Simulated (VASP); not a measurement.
# C (P-1) in VASP: notebook

The runs below take C through single point, with PBE.

Everything below comes from runs of VASP 6.6.1. Logs are shortened: lines on timing, memory, paths and dates and some standing lists are left out, and cuts for length are marked.

### Step 1. The cell of the first run

The typed cell holds 12 atoms: a = 2.474 Å, b = 2.551 Å, c = 12.198 Å, α = 91.49°, β = 94.20°, γ = 123.12°.

### Step 2. Single point, PBE

INCAR

```
ALGO = Normal
EDIFF = 1E-7
ENCUT = 520
GGA = PE
ISIF = 2
ISMEAR = 0
LASPH = T
LCHARG = F
LREAL = F
LWAVE = F
NBANDS = 36
NELM = 80
PREC = Accurate
SIGMA = 0.05
```

KPOINTS

```
k-points
0
Gamma
  12 12 2
```

POSCAR

```
C
1.0
    2.4701348328     -0.0923780017     -0.0923780017
   -1.3150691126      2.1853885168     -0.0338126954
   -0.4555269730     -0.4555269730     12.1805302466
C
12
Direct
    0.0000000000      0.0000000000      0.1868593266
    0.0000000000      0.0000000000      0.6868593266
    0.0000000000      0.0000000000      0.3131406734
    0.0000000000      0.0000000000      0.8131406734
    0.3333333333      0.6666666667      0.5207665411
    0.6666666667      0.3333333333      0.0207665411
    0.3333333333      0.6666666667      0.9792334589
    0.6666666667      0.3333333333      0.4792334589
    0.3333333333      0.6666666667      0.6450950823
    0.6666666667      0.3333333333      0.1450950823
    0.3333333333      0.6666666667      0.8549049177
    0.6666666667      0.3333333333      0.3549049177
```

Potentials or basis: VASP PAW PBE potentials, release 64 (C).

Command:

```bash
$ cat potpaw_PBE.64/C/POTCAR > POTCAR
$ mpirun -np 1 vasp_std > vasp.out
```

OUTCAR:

```text
EDIFF = 1E-7
   ENCUT = 520
   GGA = PE
   ISIF = 2
   ISMEAR = 0
   LASPH = T
   LREAL = F
   NELM = 80
   PREC = Accurate

 ion  position               nearest neighbor table
   1  0.000  0.000  0.187-  10 1.48  10 1.52   3 1.54  10 1.55
   2  0.000  0.000  0.687-   9 1.42   4 1.54   9 1.55   9 1.57
   3  0.000  0.000  0.313-  12 1.42   1 1.54  12 1.55  12 1.57
   4  0.000  0.000  0.813-  11 1.48  11 1.52   2 1.54  11 1.55
   5  0.333  0.667  0.521-   8 1.42   9 1.52   8 1.55   8 1.57
   6  0.667  0.333  0.021-   7 1.48  10 1.52   7 1.52   7 1.54
   7  0.333  0.667  0.979-   6 1.48  11 1.52   6 1.52   6 1.54
   8  0.667  0.333  0.479-   5 1.42  12 1.52   5 1.55   5 1.57
   9  0.333  0.667  0.645-   2 1.42   5 1.52   2 1.55   2 1.57
  10  0.667  0.333  0.145-   1 1.48   6 1.52   1 1.52   1 1.55
  11  0.333  0.667  0.855-   4 1.48   7 1.52   4 1.52   4 1.55
  12  0.667  0.333  0.355-   3 1.42   8 1.52   3 1.55   3 1.57

  LATTYP: Found a triclinic cell.
 ALAT       =     2.5507789082
 B/A-ratio  =     0.9385006521
 C/A-ratio  =     4.8598401082
 COS(alpha) =     0.0014375628
 COS(beta)  =     0.1802051574
 COS(gamma) =     0.5010075032

  Lattice vectors:

 A1 = (   1.3150691126,  -2.1853885168,   0.0338126954)
 A2 = (  -1.1550657202,  -2.0930105151,   0.1261906971)
 A3 = (   1.7705960856,  -1.7298615438, -12.1467175512)

Analysis of symmetry for initial positions (statically):
=====================================================================
 Subroutine PRICEL returns:
 Original cell was already a primitive cell.

 Routine SETGRP: Setting up the symmetry group for a
 triclinic supercell.

 Subroutine GETGRP returns: Found  2 space group operations
 (whereof  2 operations were pure point group operations)
 out of a pool of  2 trial point group operations.

The static configuration has the point symmetry S_2 .

Analysis of symmetry for dynamics (positions and initial velocities):
=====================================================================
 Subroutine PRICEL returns:
 Original cell was already a primitive cell.

 Routine SETGRP: Setting up the symmetry group for a
 triclinic supercell.

 Subroutine GETGRP returns: Found  2 space group operations
 (whereof  2 operations were pure point group operations)
 out of a pool of  2 trial point group operations.

The dynamic configuration has the point symmetry S_2 .

 Subroutine INISYM returns: Found  2 space group operations
 (whereof  2 operations are pure point group operations),
 and found     1 'primitive' translations

----------------------------------------------------------------------------------------

                                     Primitive cell

  volume of cell :      64.0865

  direct lattice vectors                    reciprocal lattice vectors
     2.470134833 -0.092378002 -0.092378002     0.415123213  0.250187559  0.024881265
    -1.315069113  2.185388517 -0.033812695     0.018214350  0.468826938  0.018214350
    -0.455526973 -0.455526973 12.180530247     0.003198886  0.003198886  0.082337496

  length of vectors
     2.473587169  2.550778908 12.197554129     0.485324813  0.469534048  0.082461682

  position of ions in fractional coordinates (direct lattice)
     1.000000000  0.000000000  0.186859327
     1.000000000  0.000000000  0.686859327
     1.000000000  0.000000000  0.313140673
     1.000000000  0.000000000  0.813140673
     0.333333333  0.666666667  0.520766541
     0.666666667  0.333333333  0.020766541
     0.333333333  0.666666667  0.979233459
     0.666666667  0.333333333  0.479233459
     0.333333333  0.666666667  0.645095082
     0.666666667  0.333333333  0.145095082
     0.333333333  0.666666667  0.854904918
     0.666666667  0.333333333  0.354904918

  ion indices of the primitive-cell ions
   primitive index   ion index
                 1           1
                 2           2
                 3           3
                 4           4
                 5           5
                 6           6
                 7           7
                 8           8
                 9           9
                10          10
                11          11
                12          12

----------------------------------------------------------------------------------------

 KPOINTS: k-points

Automatic generation of k-mesh.
 Grid dimensions read from file:
 generate k-points for:   12   12    2

 Generating k-lattice:

  Cartesian coordinates                     Fractional coordinates (reciprocal lattice)
     0.034593601  0.020848963  0.002073439     0.083333333 -0.000000000 -0.000000000
     0.001517863  0.039068911  0.001517863    -0.000000000  0.083333333  0.000000000
     0.001599443  0.001599443  0.041168748     0.000000000 -0.000000000  0.500000000

  Length of vectors
     0.040443734  0.039127837  0.041230841

  Shift w.r.t. Gamma in fractional coordinates (k-lattice)
     0.000000000  0.000000000  0.000000000

 Subroutine IBZKPT returns following result:
 ===========================================

 Found    148 irreducible k-points:

 Following reciprocal coordinates:
            Coordinates               Weight
  0.000000  0.000000  0.000000      1.000000
  0.083333 -0.000000  0.000000      2.000000
  0.166667 -0.000000  0.000000      2.000000
  0.250000 -0.000000  0.000000      2.000000
  0.333333 -0.000000  0.000000      2.000000
  0.416667 -0.000000  0.000000      2.000000
[... 16 lines left out ...]
  0.250000  0.166667  0.000000      2.000000
  0.333333  0.166667  0.000000      2.000000
 [... further k-points ...]
   k-points           NKPTS =    148   k-points in BZ     NKDIM =    148   number of bands    NBANDS=     36
   number of dos      NEDOS =    301   number of ions     NIONS =     12
   total plane-waves  NPLWV =  34560
   dimension x,y,z NGX =    18 NGY =   20 NGZ =   96
   dimension x,y,z NGXF=    36 NGYF=   40 NGZF=  192
   ions per type =              12
   NGX,Y,Z   is equivalent  to a cutoff of  12.10, 13.03, 13.08 a.u.
   NGXF,Y,Z  is equivalent  to a cutoff of  24.20, 26.07, 26.17 a.u.
 SYSTEM =  unknown system
   PREC   = accura    normal or accurate (medium, high low for compatibility)
   ISTART =      0    job   : 0-new  1-cont  2-samecut
   ICHARG =      2    charge: 1-file 2-atom 10-const
   ISPIN  =      1    spin polarized calculation?
   LNONCOLLINEAR =      F non collinear calculations
   LSORBIT =      F    spin-orbit coupling
   LASPH  =      T    aspherical Exc in radial PAW
   ENCUT  =  520.0 eV  38.22 Ry    6.18 a.u.   4.60  4.74 22.68*2*pi/ulx,y,z
   NELM   =     80;   NELMIN=  2; NELMDL= -5     # of ELM steps
   EDIFF  = 0.1E-06   stopping-criterion for ELM
   LREAL  =      F    real-space projection
   EDIFFG = 0.1E-05   stopping-criterion for IOM
   NSW    =      0    number of steps for IOM
   IBRION =     -1    ionic relax: 0-MD 1-quasi-New 2-CG
   NFREE  =      0    steps in history (QN), initial steepest desc. (CG)
   ISIF   =      2    stress and relaxation
   ISYM   =      2    0-nonsym 1-usesym 2-fastsym
   POTIM  = 0.5000    time-step for ionic-motion
   TEBEG  =    0.0;   TEEND  =   0.0 temperature during run
   PSTRESS=    0.0 pullay stress
   NELECT =      48.0000    total number of electrons
   NUPDOWN=      -1.0000    fix difference up-down
   EMIN   =  10.00;   EMAX   =-10.00  energy-range for DOS
   EFERMI =   0.00;   METHOD = LEGACY
   ISMEAR =     0;   SIGMA  =   0.05  broadening in eV -4-tet -1-fermi 0-gaus
   EFERMI_NEDOS =   21; number of points for ismear=-14 and -15
   IALGO  =     38    algorithm
   IMIX   =      4    mixing-type and parameters
     AMIX     =   0.40;   BMIX     =  1.00
     AMIX_MAG =   1.60;   BMIX_MAG =  1.00
  volume/ion in A,a.u.               =       5.34        36.04
  Fermi-wavevector in a.u.,A,eV,Ry     =   1.486733  2.809519 30.073993  2.210376
  Thomas-Fermi vector in A             =   2.599983
   LORBIT       =      0    0 simple, 1 ext, 2 COOP (PROOUT), +10 PAW based schemes
   GGA     = PE    functional components
   LHFCALC =     F    Hartree Fock is set to
   AEXX    =    0.0000 exact exchange contribution
   IVDW    =     0    specifies the selected vdW correction
   LEPSILON=     F    determine dielectric tensor
   LRPA    =     F    only Hartree local field effects (RPA)
 non-spin polarized calculation
 Gauss-broadening in eV      SIGMA  =   0.05
  energy-cutoff  :      520.00
  volume of cell :       64.09
 maximum number of plane-waves:      1752
   NGX =  9   NGY =  9   NGZ = 45

 number of electron      48.0000006 magnetization

 Free energy of the ion-electron system (eV)
  ---------------------------------------------------
  ext. energy  EPLUGINS =         0.00000000
  ---------------------------------------------------
  free energy    TOTEN  =      -106.66495803 eV

  energy without entropy =     -106.66495803  energy(sigma->0) =     -106.66495803

 E-fermi :  11.6685     XC(G=0): -13.5629

 val. band max:       11.4521728068   @ k =   0.0000   0.0000   0.0000
 cond. band min:      13.8817818478   @ k =   0.4167  -0.0000   0.0000
 fundamental gap:      2.4296090410
 Fermi energy:        11.6684600173

 k-point     1 :       0.0000    0.0000    0.0000
  band No.  band energies     occupation
      1     -11.7095      2.00000
      2     -10.9517      2.00000
      3     -10.8701      2.00000
      4      -8.5960      2.00000
      5      -8.5315      2.00000
      6      -5.6048      2.00000
[... 28 lines left out ...]
     35      18.8869      0.00000
     36      19.3906      0.00000
[... 866 lines left out ...]
      6      -2.6471      2.00000
[... 28 lines left out ...]
     35      20.8175      0.00000
     36      21.5332      0.00000

 [... further k-points ...]

------------------------ aborting loop because EDIFF is reached ----------------------------------------

  FORCE on cell =-STRESS in cart. coord.  units (eV):
  Direction    XX          YY          ZZ          XY          YZ          ZX
  --------------------------------------------------------------------------------------
  -------------------------------------------------------------------------------------
  Total       14.6422891     14.8357192     14.0205355     18.5108856     16.0436562     16.1702263
  in kB      366.0606899    370.8964899    350.5167041    462.7765193    401.0951998    404.2594821
  external PRESSURE =     362.4912946 kB  Pullay stress =       0.0000000 kB

 VOLUME and BASIS-vectors are now :
 -----------------------------------------------------------------------------
  energy-cutoff  :      520.00
  volume of cell :       64.09
      direct lattice vectors                 reciprocal lattice vectors
     2.470134833 -0.092378002 -0.092378002     0.415123213  0.250187559  0.024881265
    -1.315069113  2.185388517 -0.033812695     0.018214350  0.468826938  0.018214350
    -0.455526973 -0.455526973 12.180530247     0.003198886  0.003198886  0.082337496

 POSITION                                       TOTAL-FORCE (eV/Angst)
 -----------------------------------------------------------------------------------
     -0.08512     -0.08512      2.27605        -0.127872      0.422609      0.074489
     -0.31288     -0.31288      8.36631         1.377968      0.737310      0.465905
     -0.14264     -0.14264      3.81422        -1.377968     -0.737310     -0.465905
     -0.37041     -0.37041      9.90448         0.127872     -0.422609     -0.074489
     -0.29056      1.18891      6.28988         1.088406      0.643153      0.351717
      1.19894      0.65742      0.18009        -0.025787      0.331516      0.055932
     -0.49940      0.98007     11.87425         0.025787     -0.331516     -0.055932
      0.99010      0.44857      5.76446        -1.088406     -0.643153     -0.351717
     -0.34719      1.13227      7.80427        -1.040321     -0.625462     -0.313889
      1.14231      0.60078      1.69448         0.001835     -0.321890     -0.030391
     -0.44277      1.03670     10.35986        -0.001835      0.321890      0.030391
      1.04673      0.50521      4.25007         1.040321      0.625462      0.313889
 -----------------------------------------------------------------------------------
    total drift:                                0.000000     -0.000000      0.000000

  FREE ENERGIE OF THE ION-ELECTRON SYSTEM (eV)
  ---------------------------------------------------
  free  energy   TOTEN  =      -106.6649580320 eV

  energy  without entropy=     -106.6649580320  energy(sigma->0) =     -106.66495803
```

Run time: 9.3 min. Hardware: 1 thread of AMD EPYC 7R13, shared host; peak memory 0.33 GiB.

Results:

- Free energy: -106.6650 eV
- Pressure: 36.2 GPa
- Largest force: 1.631 eV/Å
- Band gap on the k mesh: 2.43 eV (least direct gap 3.60 eV)

Forces on the atoms (eV/Å):
```
C   -0.128  0.423  0.074
C    1.378  0.737  0.466
C   -1.378 -0.737 -0.466
C    0.128 -0.423 -0.074
C    1.088  0.643  0.352
C   -0.026  0.332  0.056
C    0.026 -0.332 -0.056
C   -1.088 -0.643 -0.352
C   -1.040 -0.625 -0.314
C    0.002 -0.322 -0.030
C   -0.002  0.322  0.030
C    1.040  0.625  0.314
```

Caveat: the cell stands under pressure; forces of over 1 eV/Å act on the atoms, so gaps and moduli don't describe the material at rest. A k mesh can miss the band edges.

### Step 3. Single point, PBE

This run uses another cell than the first one, of 5.68 Å³/atom.

INCAR

```
PREC = Accurate ; ENCUT = 520
EDIFF = 1E-6 ; ISMEAR = 0
SIGMA = 0.05 ; LREAL = False
LASPH = True ; NELM = 80
ALGO = Normal ; ISIF = 2
LWAVE = False ; LCHARG = False
GGA = PE ; NBANDS = 36
```

KPOINTS

```
regular mesh
0
Gamma
  12 12 2
```

POSCAR: that of step 2 with these lines changed.

```diff
@@ -2,5 +2,5 @@
 1.0
-    2.4701348328     -0.0923780017     -0.0923780017
-   -1.3150691126      2.1853885168     -0.0338126954
-   -0.4555269730     -0.4555269730     12.1805302466
+    2.5205457478     -0.0923780017     -0.0923780017
+   -1.3402745701      2.2290456498     -0.0338126954
+   -0.4555269730     -0.4555269730     12.4291124965
 C
```

Potentials or basis: VASP PAW PBE potentials, release 64 (C).

Command:

```bash
$ cat potpaw_PBE.64/C/POTCAR > POTCAR
$ mpirun -np 1 vasp_std > vasp.out
```

OUTCAR:

```text
PREC = Accurate
   ENCUT = 520
   EDIFF = 1E-6
   ISMEAR = 0
   LREAL = False
   LASPH = True
   NELM = 80
   ISIF = 2
   GGA = PE

 ion  position               nearest neighbor table
   1  0.000  0.000  0.187-  10 1.51  10 1.55   3 1.57  10 1.58
   2  0.000  0.000  0.687-   9 1.45   4 1.57   9 1.58   9 1.60
   3  0.000  0.000  0.313-  12 1.45   1 1.57  12 1.58  12 1.60
   4  0.000  0.000  0.813-  11 1.51  11 1.55   2 1.57  11 1.58
   5  0.333  0.667  0.521-   8 1.45   9 1.55   8 1.58   8 1.60
[... 1170 lines left out ...]

 VOLUME and BASIS-vectors are now :
 -----------------------------------------------------------------------------
  energy-cutoff  :      520.00
  volume of cell :       68.10
      direct lattice vectors                 reciprocal lattice vectors
     2.520545748 -0.092378002 -0.092378002     0.406587650  0.244834085  0.023874607
    -1.340274570  2.229045650 -0.033812695     0.017477425  0.459396382  0.017477425
    -0.455526973 -0.455526973 12.429112497     0.003069464  0.003069464  0.080681259

 POSITION                                       TOTAL-FORCE (eV/Angst)
 -----------------------------------------------------------------------------------
     -0.08512     -0.08512      2.32250        -0.057543      0.256228      0.022338
     -0.31288     -0.31288      8.53705         0.923853      0.534047      0.369273
     -0.14264     -0.14264      3.89206        -0.923853     -0.534047     -0.369273
     -0.37041     -0.37041     10.10662         0.057543     -0.256228     -0.022338
     -0.29056      1.21801      6.41933         0.666662      0.448487      0.306374
      1.22415      0.67197      0.18525         0.028248      0.172538      0.044833
     -0.49940      1.00917     12.11767        -0.028248     -0.172538     -0.044833
      1.01530      0.46313      5.88359        -0.666662     -0.448487     -0.306374
     -0.34719      1.16138      7.96462        -0.626341     -0.434481     -0.260024
      1.16751      0.61534      1.73055        -0.050265     -0.165537     -0.011996
     -0.44277      1.06581     10.57237         0.050265      0.165537      0.011996
      1.07194      0.51976      4.33830         0.626341      0.434481      0.260024
 -----------------------------------------------------------------------------------
    total drift:                               -0.000000      0.000000      0.000000

  FREE ENERGIE OF THE ION-ELECTRON SYSTEM (eV)
  ---------------------------------------------------
  free  energy   TOTEN  =      -107.2556737906 eV

  energy  without entropy=     -107.2556737906  energy(sigma->0) =     -107.25567379
```

It took 4.3 min on 1 thread of Intel Xeon Platinum 8488C (Sapphire Rapids), shared host; peak memory 0.34 GiB.

Results:

```yaml
Free_energy: -107.2557 eV
Pressure: 5.7 GPa
Largest_force: 1.129 eV/Å
Band_gap_on_the_k_mesh: 2.42 eV (least direct gap 3.56 eV)
```

Forces on the atoms (eV/Å):
```
C   -0.058  0.256  0.022
C    0.924  0.534  0.369
C   -0.924 -0.534 -0.369
C    0.058 -0.256 -0.022
C    0.667  0.448  0.306
C    0.028  0.173  0.045
C   -0.028 -0.173 -0.045
C   -0.667 -0.448 -0.306
C   -0.626 -0.434 -0.260
C   -0.050 -0.166 -0.012
C    0.050  0.166  0.012
C    0.626  0.434  0.260
```

Caveat: the cell stands under pressure; forces of over 1 eV/Å act on the atoms, so gaps and moduli don't describe the material at rest.
